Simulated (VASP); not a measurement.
# Al2Cu3 (R-3m) in VASP: notebook

Al2Cu3 is run at these levels: PBE; tasks: single point.

All numbers are computed with VASP 6.6.1; they aren't measurements. Logs are shortened: lines on timing, memory, paths and dates and some standing lists are left out, and cuts for length are marked.

## Step 1: The cell of the first run

Symmetry: R-3m, No. 166, trigonal system. The conventional cell has a = 4.168 Å, b = 4.168 Å, c = 12.996 Å, α = 90.00°, β = 90.00°, γ = 120.00°. Within 3.4 Å of Al (site symmetry 3m) lie 10 Cu at 2.54 to 2.98 Å and 4 Al at 2.68 to 2.92 Å. Within 3.4 Å of Cu (site symmetry 3m) lie 7 Cu at 2.55 to 2.98 Å and 7 Al at 2.58 to 2.98 Å. Cu (site symmetry -3m) has 6 Al at 2.54 Å and 8 Cu at 2.58 to 2.98 Å within 3.4 Å.

## Step 2: Single point, PBE

Input file INCAR:

```
SYSTEM = Al2Cu3
ALGO = Normal ; EDIFF = 1E-6
ENCUT = 520 ; GGA = PE
ISIF = 2 ; ISMEAR = 0
LASPH = .TRUE. ; LCHARG = .TRUE.
LELF = .TRUE. ; LREAL = .FALSE.
LVHAR = .TRUE. ; LWAVE = .FALSE.
NBANDS = 28 ; NELM = 100
PREC = Accurate ; SIGMA = 0.1
```

Input file KPOINTS:

```
k-points
0
G
  6 6 6
  0 0 0
```

Input file POSCAR:

```
Al2Cu3
1.0
    2.0839598000      1.2031748000      4.3319789000
   -2.0839598000      1.2031748000      4.3319789000
    0.0000000000     -2.4063495000      4.3319789000
Al Cu
2 3
Direct
    0.8969960000      0.8969960000      0.8969960000
    0.1030040000      0.1030040000      0.1030040000
    0.3014440000      0.3014440000      0.3014440000
    0.6985560000      0.6985560000      0.6985560000
    0.5000000000      0.5000000000      0.5000000000
```

Potentials or basis: VASP PAW PBE potentials, release 64 (Al, Cu).

Started as:

```
$ cat potpaw_PBE.64/Al/POTCAR potpaw_PBE.64/Cu/POTCAR > POTCAR
$ mpirun -np 1 vasp_std > vasp.out
```

OUTCAR:

```text
SYSTEM = Al2Cu3
   EDIFF = 1E-6
   ENCUT = 520
   GGA = PE
   ISIF = 2
   ISMEAR = 0
   LASPH = .TRUE.
   LREAL = .FALSE.
   NELM = 100
   PREC = Accurate

 ion  position               nearest neighbor table
   1  0.897  0.897  0.897-   5 2.54   5 2.54   5 2.54   3 2.58   3 2.58   3 2.58   4 2.58   2 2.68
                             2 2.92   2 2.92   2 2.92   4 2.98   4 2.98   4 2.98
   2  0.103  0.103  0.103-   5 2.54   5 2.54   5 2.54   4 2.58   4 2.58   4 2.58   3 2.58   1 2.68
                             1 2.92   1 2.92   1 2.92   3 2.98   3 2.98   3 2.98
   3  0.301  0.301  0.301-   4 2.55   4 2.55   4 2.55   1 2.58   1 2.58   1 2.58   2 2.58   5 2.58
                             2 2.98   2 2.98   2 2.98
   4  0.699  0.699  0.699-   3 2.55   3 2.55   3 2.55   2 2.58   2 2.58   2 2.58   1 2.58   5 2.58
                             1 2.98   1 2.98   1 2.98
   5  0.500  0.500  0.500-   2 2.54   2 2.54   1 2.54   1 2.54   2 2.54   1 2.54   4 2.58   3 2.58

  LATTYP: Found a trigonal (rhomboedric) cell.
 ALAT       =     4.9554575205
 COS(alpha) =     0.6462950286

  Lattice vectors:

 A1 = (   2.0839598000,   1.2031748000,   4.3319789000)
 A2 = (  -2.0839598000,   1.2031748000,   4.3319789000)
 A3 = (   0.0000000000,  -2.4063495000,   4.3319789000)

Analysis of symmetry for initial positions (statically):
=====================================================================
 Subroutine PRICEL returns:
 Original cell was already a primitive cell.

 Routine SETGRP: Setting up the symmetry group for a
 trigonal (rhombohedral) supercell.

 Subroutine GETGRP returns: Found 12 space group operations
 (whereof 12 operations were pure point group operations)
 out of a pool of 12 trial point group operations.

The static configuration has the point symmetry D_3d.

Analysis of symmetry for dynamics (positions and initial velocities):
=====================================================================
 Subroutine PRICEL returns:
 Original cell was already a primitive cell.

 Routine SETGRP: Setting up the symmetry group for a
 trigonal (rhombohedral) supercell.

 Subroutine GETGRP returns: Found 12 space group operations
 (whereof 12 operations were pure point group operations)
 out of a pool of 12 trial point group operations.

The dynamic configuration has the point symmetry D_3d.

 Subroutine INISYM returns: Found 12 space group operations
 (whereof 12 operations are pure point group operations),
 and found     1 'primitive' translations

----------------------------------------------------------------------------------------

                                     Primitive cell

  volume of cell :      65.1712

  direct lattice vectors                    reciprocal lattice vectors
     2.083959800  1.203174800  4.331978900     0.239927853  0.138522409  0.076947127
    -2.083959800  1.203174800  4.331978900    -0.239927853  0.138522409  0.076947127
     0.000000000 -2.406349500  4.331978900     0.000000000 -0.277044817  0.076947130

  length of vectors
     4.955457520  4.955457520  4.955457507     0.287532072  0.287532072  0.287532070

  position of ions in fractional coordinates (direct lattice)
     0.896996000  0.896996000  0.896996000
     0.103004000  0.103004000  0.103004000
     0.301444000  0.301444000  0.301444000
     0.698556000  0.698556000  0.698556000
     0.500000000  0.500000000  0.500000000

  ion indices of the primitive-cell ions
   primitive index   ion index
                 1           1
                 2           2
                 3           3
                 4           4
                 5           5

----------------------------------------------------------------------------------------

 KPOINTS: k-points

Automatic generation of k-mesh.
 Grid dimensions read from file:
 generate k-points for:    6    6    6

 Generating k-lattice:

  Cartesian coordinates                     Fractional coordinates (reciprocal lattice)
     0.039987975  0.023087068  0.012824521     0.166666667 -0.000000000 -0.000000000
    -0.039987975  0.023087068  0.012824521    -0.000000000  0.166666667 -0.000000000
     0.000000000 -0.046174136  0.012824522     0.000000000  0.000000000  0.166666667

  Length of vectors
     0.047922012  0.047922012  0.047922012

  Shift w.r.t. Gamma in fractional coordinates (k-lattice)
     0.000000000  0.000000000  0.000000000

 Subroutine IBZKPT returns following result:
 ===========================================

 Found     32 irreducible k-points:

 Following reciprocal coordinates:
            Coordinates               Weight
  0.000000  0.000000  0.000000      1.000000
  0.166667 -0.000000  0.000000      6.000000
  0.333333 -0.000000  0.000000      6.000000
  0.500000 -0.000000  0.000000      3.000000
  0.166667  0.166667  0.000000      6.000000
  0.333333  0.166667  0.000000     12.000000
[... 16 lines left out ...]
  0.500000  0.500000  0.166667      6.000000
 -0.333333  0.500000  0.166667     12.000000
 [... further k-points ...]
   k-points           NKPTS =     32   k-points in BZ     NKDIM =     32   number of bands    NBANDS=     28
   number of dos      NEDOS =    301   number of ions     NIONS =      5
   total plane-waves  NPLWV =  64000
   dimension x,y,z NGX =    40 NGY =   40 NGZ =   40
   dimension x,y,z NGXF=    80 NGYF=   80 NGZF=   80
   ions per type =               2   3
   NGX,Y,Z   is equivalent  to a cutoff of  13.42, 13.42, 13.42 a.u.
   NGXF,Y,Z  is equivalent  to a cutoff of  26.84, 26.84, 26.84 a.u.
 SYSTEM =  Al2Cu3
   PREC   = accura    normal or accurate (medium, high low for compatibility)
   ISTART =      0    job   : 0-new  1-cont  2-samecut
   ICHARG =      2    charge: 1-file 2-atom 10-const
   ISPIN  =      1    spin polarized calculation?
   LNONCOLLINEAR =      F non collinear calculations
   LSORBIT =      F    spin-orbit coupling
   LASPH  =      T    aspherical Exc in radial PAW
   ENCUT  =  520.0 eV  38.22 Ry    6.18 a.u.   9.21  9.21  9.21*2*pi/ulx,y,z
   NELM   =    100;   NELMIN=  2; NELMDL= -5     # of ELM steps
   EDIFF  = 0.1E-05   stopping-criterion for ELM
   LREAL  =      F    real-space projection
   EDIFFG = 0.1E-04   stopping-criterion for IOM
   NSW    =      0    number of steps for IOM
   IBRION =     -1    ionic relax: 0-MD 1-quasi-New 2-CG
   NFREE  =      0    steps in history (QN), initial steepest desc. (CG)
   ISIF   =      2    stress and relaxation
   ISYM   =      2    0-nonsym 1-usesym 2-fastsym
   POTIM  = 0.5000    time-step for ionic-motion
   TEBEG  =    0.0;   TEEND  =   0.0 temperature during run
   PSTRESS=    0.0 pullay stress
   NELECT =      39.0000    total number of electrons
   NUPDOWN=      -1.0000    fix difference up-down
   EMIN   =  10.00;   EMAX   =-10.00  energy-range for DOS
   EFERMI =   0.00;   METHOD = LEGACY
   ISMEAR =     0;   SIGMA  =   0.10  broadening in eV -4-tet -1-fermi 0-gaus
   EFERMI_NEDOS =   21; number of points for ismear=-14 and -15
   IALGO  =     38    algorithm
   IMIX   =      4    mixing-type and parameters
     AMIX     =   0.40;   BMIX     =  1.00
     AMIX_MAG =   1.60;   BMIX_MAG =  1.00
  volume/ion in A,a.u.               =      13.03        87.96
  Fermi-wavevector in a.u.,A,eV,Ry     =   1.379572  2.607014 25.894879  1.903220
  Thomas-Fermi vector in A             =   2.504529
   LORBIT       =      0    0 simple, 1 ext, 2 COOP (PROOUT), +10 PAW based schemes
   GGA     = PE    functional components
   LHFCALC =     F    Hartree Fock is set to
   AEXX    =    0.0000 exact exchange contribution
   IVDW    =     0    specifies the selected vdW correction
   LEPSILON=     F    determine dielectric tensor
   LRPA    =     F    only Hartree local field effects (RPA)
 non-spin polarized calculation
 Gauss-broadening in eV      SIGMA  =   0.10
  energy-cutoff  :      520.00
  volume of cell :       65.17
 maximum number of plane-waves:      1768
 NGX is ok and might be reduce to    40

 number of electron      38.9999992 magnetization

 Free energy of the ion-electron system (eV)
  ---------------------------------------------------
  ext. energy  EPLUGINS =         0.00000000
  ---------------------------------------------------
  free energy    TOTEN  =       -19.53642740 eV

  energy without entropy =      -19.53104629  energy(sigma->0) =      -19.53373685

 E-fermi :   8.8142     XC(G=0): -11.7558

 val. band max:        8.7986002772   @ k =   0.5000   0.3333   0.3333
 cond. band min:       8.8313680257   @ k =  -0.3333   0.3333   0.1667
 fundamental gap:      0.0327677486
 Fermi energy:         8.8141532693

 k-point     1 :       0.0000    0.0000    0.0000
  band No.  band energies     occupation
      1      -2.3170      2.00000
      2       3.4029      2.00000
      3       3.8731      2.00000
      4       3.8731      2.00000
      5       4.2395      2.00000
      6       4.2395      2.00000
[... 20 lines left out ...]
     27      14.2060      0.00000
     28      14.2060      0.00000

 k-point     2 :       0.1667   -0.0000    0.0000
  band No.  band energies     occupation
      1      -1.9695      2.00000
      2       3.3469      2.00000
      3       3.7156      2.00000
      4       3.9334      2.00000
      5       4.0600      2.00000
      6       4.2970      2.00000
[... 20 lines left out ...]
     27      14.5763      0.00000
     28      16.2604      0.00000

 k-point     3 :       0.3333   -0.0000    0.0000
  band No.  band energies     occupation
      1      -0.9528      2.00000
      2       2.4873      2.00000
      3       3.3912      2.00000
      4       3.9911      2.00000
      5       4.1017      2.00000
      6       4.3269      2.00000
[... 20 lines left out ...]
     27      15.6635      0.00000
     28      19.0584      0.00000

 k-point     4 :       0.5000   -0.0000    0.0000
  band No.  band energies     occupation
      1       0.4269      2.00000
      2       0.9043      2.00000
      3       3.2258      2.00000
      4       4.1116      2.00000
      5       4.2558      2.00000
      6       4.3499      2.00000
[... 20 lines left out ...]
     27      18.1197      0.00000
     28      18.9099      0.00000

 k-point     5 :       0.1667    0.1667    0.0000
  band No.  band energies     occupation
      1      -1.8963      2.00000
      2       3.1456      2.00000
      3       3.6470      2.00000
      4       3.9106      2.00000
      5       3.9970      2.00000
      6       4.3272      2.00000
[... 20 lines left out ...]
     27      14.2715      0.00000
     28      15.0058      0.00000

 k-point     6 :       0.3333    0.1667    0.0000
  band No.  band energies     occupation
      1      -1.1448      2.00000
      2       2.8525      2.00000
      3       3.3798      2.00000
      4       3.7457      2.00000
      5       4.0705      2.00000
      6       4.3064      2.00000
[... 463 lines left out ...]
      5       4.0697      2.00000
      6       4.3753      2.00000
[... 20 lines left out ...]
     27      16.9127      0.00000
     28      18.2829      0.00000

 k-point    22 :      -0.1667    0.3333    0.1667
  band No.  band energies     occupation
      1      -0.0602      2.00000
      2       2.5474      2.00000
      3       2.8080      2.00000
      4       3.5941      2.00000
      5       3.9032      2.00000
      6       4.4317      2.00000
[... 20 lines left out ...]
     27      16.7815      0.00000
     28      17.6288      0.00000

 k-point    23 :       0.5000    0.5000    0.1667
  band No.  band energies     occupation
      1       0.0518      2.00000
      2       1.6147      2.00000
      3       2.6702      2.00000
      4       3.7289      2.00000
      5       4.1138      2.00000
      6       4.1176      2.00000
[... 20 lines left out ...]
     27      15.9087      0.00000
     28      16.7553      0.00000

 k-point    24 :      -0.3333    0.5000    0.1667
  band No.  band energies     occupation
      1       1.1386      2.00000
      2       1.5404      2.00000
      3       2.3497      2.00000
      4       3.1754      2.00000
      5       4.0079      2.00000
      6       4.3855      2.00000
[... 20 lines left out ...]
     27      17.0298      0.00000
     28      18.2090      0.00000

 [... further k-points ...]
[... 5 lines left out ...]
  --------------------------------------------------------------------------------------
  -------------------------------------------------------------------------------------
  Total        0.1488161      0.1488162      0.1325645      0.0000000      0.0000000      0.0000000
  in kB        3.6585164      3.6585165      3.2589825      0.0000000      0.0000000      0.0000000
  external PRESSURE =       3.5253385 kB  Pullay stress =       0.0000000 kB

 VOLUME and BASIS-vectors are now :
 -----------------------------------------------------------------------------
  energy-cutoff  :      520.00
  volume of cell :       65.17
      direct lattice vectors                 reciprocal lattice vectors
     2.083959800  1.203174800  4.331978900     0.239927853  0.138522409  0.076947127
    -2.083959800  1.203174800  4.331978900    -0.239927853  0.138522409  0.076947127
     0.000000000 -2.406349500  4.331978900     0.000000000 -0.277044817  0.076947130

 POSITION                                       TOTAL-FORCE (eV/Angst)
 -----------------------------------------------------------------------------------
      0.00000      0.00000     11.65730         0.000000      0.000000      0.000275
      0.00000      0.00000      1.33863         0.000000     -0.000000     -0.000275
      0.00000      0.00000      3.91755         0.000000     -0.000000     -0.009659
      0.00000      0.00000      9.07839         0.000000      0.000000      0.009659
      0.00000      0.00000      6.49797        -0.000000     -0.000000      0.000000
 -----------------------------------------------------------------------------------
    total drift:                                0.000000     -0.000000      0.000000

  FREE ENERGIE OF THE ION-ELECTRON SYSTEM (eV)
  ---------------------------------------------------
  free  energy   TOTEN  =       -19.5364274026 eV

  energy  without entropy=      -19.5310462903  energy(sigma->0) =      -19.53373685
```

Wall time 2.1 min (1 thread of Intel Xeon Platinum 8488C (Sapphire Rapids), shared host); peak memory 0.25 GiB.

Results:

```
Free energy            : -19.5364 eV
Pressure               : 0.4 GPa
Largest force          : 0.010 eV/Å
Band gap on the k mesh : zero (an odd number of electrons rules out a gap without spin polarisation)
```

Forces in eV/Å, atoms in the order of the input:
```
Al   0.000  0.000  0.000
Al   0.000  0.000  0.000
Cu   0.000  0.000 -0.010
Cu   0.000  0.000  0.010
Cu   0.000  0.000  0.000
```

Levels at points of the mesh, in eV from the Fermi level:
```
           k point  band 17  band 18  band 19  band 20  band 21  band 22
(0.00, 0.00, 0.00)    -2.32    -0.74     1.63     1.63     1.82     1.82
(0.50, 0.00, 0.00)    -3.11    -2.95    -0.08     0.13     0.29     1.01
(0.50, 0.50, 0.00)    -3.02    -3.00    -2.58    -2.10     0.46     5.06
(0.50, 0.50, 0.50)    -2.99     0.87     0.87     1.61     1.66     1.66
```

[end of part 1 of 2]

The gap in the log of VASP goes by the Fermi energy; the results here count the filled bands.